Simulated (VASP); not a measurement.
# HC18F in VASP: further runs

Runs on HC18F. Level: PBE+D3(BJ). Tasks: single point.

All numbers are computed with VASP 6.6.1; they aren't measurements. Logs are shortened: lines on timing, memory, paths and dates and some standing lists are left out, and cuts for length are marked.

## 1. The cell of the first run

The cell holds a slab with vacuum, 20 atoms: a = 7.398 Å, b = 7.398 Å, c = 11.000 Å, α = 90.00°, β = 90.00°, γ = 120.00°.

## 2. Single point, PBE+D3(BJ)

File INCAR:

```
SYSTEM = HC18F
  ALGO = Normal
  EDIFF = 1E-6
  ENCUT = 1010
  GGA = PE
  GGA_COMPAT = .False.
  ISIF = 2
  ISMEAR = 0
  IVDW = 12
  LASPH = .True.
  LCHARG = .False.
  LREAL = Auto
  LWAVE = .False.
  NBANDS = 56
  NELM = 120
  NELMDL = -8
  PREC = Accurate
  SIGMA = 0.02
```

File KPOINTS:

```
k-points
0
Gamma
  2 2 1
  0 0 0
```

File POSCAR:

```
HC18F
1.0
    7.3980000000      0.0000000000      0.0000000000
   -3.6990000000      6.4068560000      0.0000000000
    0.0000000000      0.0000000000     11.0000000000
C F H
18 1 1
Direct
    0.0176371770      0.0054065520      0.0856955455
    0.2373312390      0.1152496638      0.0856589091
    0.0161704196      0.3362967733      0.0857173636
    0.2385093269      0.4472316843      0.0857628182
    0.0151844509      0.6710055603      0.0857420000
    0.2394928468      0.7834049961      0.0857523636
    0.3495625377      0.0030634370      0.0855988182
    0.5721103634      0.1143223759      0.0855466364
    0.3485893894      0.3376175460      0.0856350000
    0.5730895582      0.4498782242      0.0856086364
    0.3507327911      0.6719632843      0.0860556364
    0.5709863128      0.7821007683      0.0858099091
    0.6821504427      0.0046985604      0.0855646364
    0.9064586104      0.1166355229      0.0856439091
    0.6842985659      0.3387374400      0.0856572727
    0.9040139003      0.4485903851      0.0857380909
    0.6831128452      0.6695552390      0.0856329091
    0.9054764793      0.7809702606      0.0856777273
    0.4511891598      0.7506394712      0.3694745455
    0.4479634510      0.7386295244      0.2843910000
```

Potentials or basis: VASP PAW PBE potentials, release 64 (C_h, F_h, H_h).

Started as:

```sh
$ cat potpaw_PBE.64/C_h/POTCAR potpaw_PBE.64/F_h/POTCAR potpaw_PBE.64/H_h/POTCAR > POTCAR
$ mpirun -np 1 vasp_std > vasp.out
```

OUTCAR:

```text
SYSTEM = HC18F
   EDIFF = 1E-6
   ENCUT = 1010
   GGA = PE
   ISIF = 2
   ISMEAR = 0
   IVDW = 12
   LASPH = .True.
   LREAL = Auto
   NELM = 120
   NELMDL = -8
   PREC = Accurate
 IVDW          = 12

 ion  position               nearest neighbor table
   1  0.018  0.005  0.086-   2 1.41  14 1.42  18 1.44
   2  0.237  0.115  0.086-   1 1.41   9 1.42   7 1.44
   3  0.016  0.336  0.086-  14 1.41   4 1.42  16 1.44
   4  0.239  0.447  0.086-   9 1.41   3 1.42  11 1.44
   5  0.015  0.671  0.086-  18 1.41  16 1.42   6 1.44
   6  0.239  0.783  0.086-   7 1.41  11 1.43   5 1.44
[... 10 lines left out ...]
  17  0.683  0.670  0.086-  10 1.41  18 1.42  12 1.44
  18  0.905  0.781  0.086-   5 1.41  17 1.42   1 1.44
  19  0.451  0.751  0.369-  20 0.94
  20  0.448  0.739  0.284-  19 0.94

  LATTYP: Found a hexagonal cell.
 ALAT       =     7.3980000000
 C/A-ratio  =     1.4868883482

  Lattice vectors:

 A1 = (   7.3980000000,   0.0000000000,   0.0000000000)
 A2 = (  -3.6990000000,   6.4068560000,   0.0000000000)
 A3 = (   0.0000000000,   0.0000000000,  11.0000000000)

Analysis of symmetry for initial positions (statically):
=====================================================================
 Subroutine PRICEL returns:
 Original cell was already a primitive cell.

 Routine SETGRP: Setting up the symmetry group for a
 hexagonal supercell.

 Subroutine GETGRP returns: Found  1 space group operations
 (whereof  1 operations were pure point group operations)
 out of a pool of 24 trial point group operations.

The static configuration has the point symmetry C_1 .

Analysis of symmetry for dynamics (positions and initial velocities):
=====================================================================
 Subroutine PRICEL returns:
 Original cell was already a primitive cell.

 Routine SETGRP: Setting up the symmetry group for a
 hexagonal supercell.

 Subroutine GETGRP returns: Found  1 space group operations
 (whereof  1 operations were pure point group operations)
 out of a pool of 24 trial point group operations.

The dynamic configuration has the point symmetry C_1 .

 Subroutine INISYM returns: Found  1 space group operations
 (whereof  1 operations are pure point group operations),
 and found     1 'primitive' translations

----------------------------------------------------------------------------------------

                                     Primitive cell

  volume of cell :     521.3771

  direct lattice vectors                    reciprocal lattice vectors
     7.398000000  0.000000000  0.000000000     0.135171668  0.078041398  0.000000000
    -3.699000000  6.406856000  0.000000000     0.000000000  0.156082796  0.000000000
     0.000000000  0.000000000 11.000000000     0.000000000  0.000000000  0.090909091

  length of vectors
     7.398000000  7.398000054 11.000000000     0.156082797  0.156082796  0.090909091

  position of ions in fractional coordinates (direct lattice)
     0.017637177  0.005406552  0.085695546
     0.237331239  0.115249664  0.085658909
     0.016170420  0.336296773  0.085717364
     0.238509327  0.447231684  0.085762818
     0.015184451  0.671005560  0.085742000
     0.239492847  0.783404996  0.085752364
[... 12 lines left out ...]
     0.451189160  0.750639471  0.369474545
     0.447963451  0.738629524  0.284391000

  ion indices of the primitive-cell ions
   primitive index   ion index
                 1           1
                 2           2
                 3           3
                 4           4
                 5           5
                 6           6
[... 12 lines left out ...]
                19          19
                20          20

----------------------------------------------------------------------------------------

 KPOINTS: k-points

Automatic generation of k-mesh.
 Grid dimensions read from file:
 generate k-points for:    2    2    1

 Generating k-lattice:

  Cartesian coordinates                     Fractional coordinates (reciprocal lattice)
     0.067585834  0.039020699  0.000000000     0.500000000 -0.000000000  0.000000000
     0.000000000  0.078041398  0.000000000     0.000000000  0.500000000  0.000000000
     0.000000000  0.000000000  0.090909091     0.000000000  0.000000000  1.000000000

  Length of vectors
     0.078041399  0.078041398  0.090909091

  Shift w.r.t. Gamma in fractional coordinates (k-lattice)
     0.000000000  0.000000000  0.000000000

 Subroutine IBZKPT returns following result:
 ===========================================

 Found      4 irreducible k-points:

 Following reciprocal coordinates:
            Coordinates               Weight
  0.000000  0.000000  0.000000      1.000000
  0.500000 -0.000000  0.000000      1.000000
  0.000000  0.500000  0.000000      1.000000
  0.500000  0.500000  0.000000      1.000000
   k-points           NKPTS =      4   k-points in BZ     NKDIM =      4   number of bands    NBANDS=     56
   number of dos      NEDOS =    301   number of ions     NIONS =     20
   total plane-waves  NPLWV = 768000
   dimension x,y,z NGX =    80 NGY =   80 NGZ =  120
   dimension x,y,z NGXF=   160 NGYF=  160 NGZF=  240
   ions per type =              18   1   1
   NGX,Y,Z   is equivalent  to a cutoff of  17.98, 17.98, 18.14 a.u.
   NGXF,Y,Z  is equivalent  to a cutoff of  35.95, 35.95, 36.27 a.u.
 SYSTEM =  HC18F
   PREC   = accura    normal or accurate (medium, high low for compatibility)
   ISTART =      0    job   : 0-new  1-cont  2-samecut
   ICHARG =      2    charge: 1-file 2-atom 10-const
   ISPIN  =      1    spin polarized calculation?
   LNONCOLLINEAR =      F non collinear calculations
   LSORBIT =      F    spin-orbit coupling
   LASPH  =      T    aspherical Exc in radial PAW
   ENCUT  = 1010.0 eV  74.23 Ry    8.62 a.u.  19.17 19.17 28.50*2*pi/ulx,y,z
   NELM   =    120;   NELMIN=  2; NELMDL= -8     # of ELM steps
   EDIFF  = 0.1E-05   stopping-criterion for ELM
   LREAL  =      T    real-space projection
   EDIFFG = 0.1E-04   stopping-criterion for IOM
   NSW    =      0    number of steps for IOM
   IBRION =     -1    ionic relax: 0-MD 1-quasi-New 2-CG
   NFREE  =      0    steps in history (QN), initial steepest desc. (CG)
   ISIF   =      2    stress and relaxation
   ISYM   =      2    0-nonsym 1-usesym 2-fastsym
   POTIM  = 0.5000    time-step for ionic-motion
   TEBEG  =    0.0;   TEEND  =   0.0 temperature during run
   PSTRESS=    0.0 pullay stress
   NELECT =      80.0000    total number of electrons
   NUPDOWN=      -1.0000    fix difference up-down
   EMIN   =  10.00;   EMAX   =-10.00  energy-range for DOS
   EFERMI =   0.00;   METHOD = LEGACY
   ISMEAR =     0;   SIGMA  =   0.02  broadening in eV -4-tet -1-fermi 0-gaus
   EFERMI_NEDOS =   21; number of points for ismear=-14 and -15
   IALGO  =     38    algorithm
   IMIX   =      4    mixing-type and parameters
     AMIX     =   0.40;   BMIX     =  1.00
     AMIX_MAG =   1.60;   BMIX_MAG =  1.00
  volume/ion in A,a.u.               =      26.07       175.92
  Fermi-wavevector in a.u.,A,eV,Ry     =   0.876437  1.656226 10.451210  0.768142
  Thomas-Fermi vector in A             =   1.996247
   LORBIT       =      0    0 simple, 1 ext, 2 COOP (PROOUT), +10 PAW based schemes
   GGA     = PE    functional components
   LHFCALC =     F    Hartree Fock is set to
   AEXX    =    0.0000 exact exchange contribution
   IVDW    =    12    specifies the selected vdW correction
   LEPSILON=     F    determine dielectric tensor
   LRPA    =     F    only Hartree local field effects (RPA)
 non-spin polarized calculation
 Gauss-broadening in eV      SIGMA  =   0.02
  energy-cutoff  :     1010.00
  volume of cell :      521.38
 maximum number of plane-waves:     38046
 NGX is ok and might be reduce to    80

 number of electron      80.0000000 magnetization

 Free energy of the ion-electron system (eV)
  ---------------------------------------------------
  ext. energy  EPLUGINS =         0.00000000
  ---------------------------------------------------
  free energy    TOTEN  =      -173.95362084 eV

  energy without entropy =     -173.95362084  energy(sigma->0) =     -173.95362084

 E-fermi :  -1.5179     XC(G=0):  -4.3230

 val. band max:       -1.6163516526   @ k =   0.0000   0.0000   0.0000
 cond. band min:      -1.4220392624   @ k =   0.0000   0.0000   0.0000
 fundamental gap:      0.1943123901
 Fermi energy:        -1.5179087479

 k-point     1 :       0.0000    0.0000    0.0000
  band No.  band energies     occupation
      1     -26.4293      2.00000
      2     -21.0519      2.00000
      3     -18.5699      2.00000
      4     -18.5199      2.00000
      5     -18.4888      2.00000
      6     -18.4601      2.00000
[... 44 lines left out ...]
     51       4.2436      0.00000
     52       4.8154      0.00000

 k-point     2 :       0.5000   -0.0000    0.0000
  band No.  band energies     occupation
      1     -26.4293      2.00000
      2     -20.4166      2.00000
      3     -20.3802      2.00000
      4     -19.1443      2.00000
      5     -19.0673      2.00000
      6     -16.6614      2.00000
[... 44 lines left out ...]
     51       4.6012      0.00000
     52       4.7805      0.00000

 k-point     3 :       0.0000    0.5000    0.0000
  band No.  band energies     occupation
      1     -26.4293      2.00000
      2     -20.4165      2.00000
      3     -20.3801      2.00000
      4     -19.1542      2.00000
      5     -19.0566      2.00000
      6     -16.6763      2.00000
[... 44 lines left out ...]
     51       4.6047      0.00000
     52       4.7999      0.00000

 k-point     4 :       0.5000    0.5000    0.0000
  band No.  band energies     occupation
      1     -26.4293      2.00000
      2     -20.4166      2.00000
      3     -20.3801      2.00000
      4     -19.1539      2.00000
      5     -19.0569      2.00000
      6     -16.6758      2.00000
[... 44 lines left out ...]
     51       4.6050      0.00000
     52       4.7979      0.00000
 [bands above 52 left out]

------------------------ aborting loop because EDIFF is reached ----------------------------------------

 Edisp (eV)   -1.70111

 E8    (eV) :    -0.5218

  FORCE on cell =-STRESS in cart. coord.  units (eV):
  Direction    XX          YY          ZZ          XY          YZ          ZX
  --------------------------------------------------------------------------------------
  -------------------------------------------------------------------------------------
  Total       0.41841     0.40210    -0.20359     0.00842    -0.00913     0.00183
  in kB       1.28576     1.23563    -0.62561     0.02587    -0.02807     0.00563
  external pressure =        0.63 kB  Pullay stress =        0.00 kB

 VOLUME and BASIS-vectors are now :
 -----------------------------------------------------------------------------
  energy-cutoff  :     1010.00
  volume of cell :      521.38
      direct lattice vectors                 reciprocal lattice vectors
     7.398000000  0.000000000  0.000000000     0.135171668  0.078041398  0.000000000
    -3.699000000  6.406856000  0.000000000     0.000000000  0.156082796  0.000000000
     0.000000000  0.000000000 11.000000000     0.000000000  0.000000000  0.090909091

 POSITION                                       TOTAL-FORCE (eV/Angst)
 -----------------------------------------------------------------------------------
      0.11048      0.03464      0.94265        -0.012543     -0.010151      0.000074
      1.32947      0.73839      0.94225         0.016375     -0.001036      0.000489
     -1.12433      2.15460      0.94289        -0.008474      0.010536      0.000876
      0.11018      2.86535      0.94339         0.004570      0.017916      0.002053
     -2.36971      4.29904      0.94316         0.013885     -0.000651     -0.001048
     -1.12605      5.01916      0.94328        -0.008496     -0.013458     -0.003167
[... 12 lines left out ...]
      0.56128      4.80924      4.06422        -0.001565     -0.004276     -0.010579
      0.58184      4.73229      3.12830         0.001285      0.000596      0.012734
 -----------------------------------------------------------------------------------
    total drift:                               -0.001348     -0.000672      0.002576

  FREE ENERGIE OF THE ION-ELECTRON SYSTEM (eV)
  ---------------------------------------------------
  free  energy   TOTEN  =      -175.6547344721 eV

  energy  without entropy=     -175.6547344721  energy(sigma->0) =     -175.65473447
```

Wall time 14 min (1 thread of Intel Xeon Platinum 8488C (Sapphire Rapids), shared host); peak memory 1.4 GiB.

What came out:

```yaml
Free_energy: -175.6547 eV
Largest_force: 0.024 eV/Å
Band_gap_on_the_k_mesh: 0.19 eV
Dispersion_energy_per_atom: -0.085 eV
```

Forces in eV/Å, atoms in the order of the input:
```
C   -0.013 -0.010  0.000
C    0.016 -0.001  0.000
C   -0.008  0.011  0.001
C    0.005  0.018  0.002
C    0.014 -0.001 -0.001
C   -0.008 -0.013 -0.003
C   -0.010  0.014 -0.003
C   -0.013  0.017 -0.003
C    0.006  0.006  0.001
C   -0.014 -0.007  0.001
C   -0.004 -0.020 -0.007
C    0.018 -0.014  0.008
C    0.021  0.005 -0.001
C   -0.002 -0.016 -0.001
C    0.001 -0.014  0.000
C    0.010  0.003  0.001
C   -0.010  0.014  0.002
C   -0.008  0.011  0.000
F   -0.002 -0.004 -0.011
H    0.001  0.001  0.013
```

Levels at points of the mesh, in eV from the valence-band top:
| k point | band 38 | band 39 | band 40 | band 41 | band 42 | band 43 |
| --- | --- | --- | --- | --- | --- | --- |
| (0.00, 0.00, 0.00) | -2.96 | -0.05 | 0.00 | 0.19 | 0.23 | 3.45 |
| (0.50, 0.00, 0.00) | -2.55 | -2.53 | -2.26 | 1.75 | 2.55 | 2.57 |
| (0.00, 0.50, 0.00) | -2.53 | -2.51 | -2.26 | 1.78 | 2.54 | 2.59 |
| (0.50, 0.50, 0.00) | -2.53 | -2.51 | -2.26 | 1.78 | 2.54 | 2.59 |

Caveat: the k points lie up to 0.49 Å⁻¹ apart; there is no dipole correction, which matters where the two faces differ.

(Part 1 of 2 ends here.)
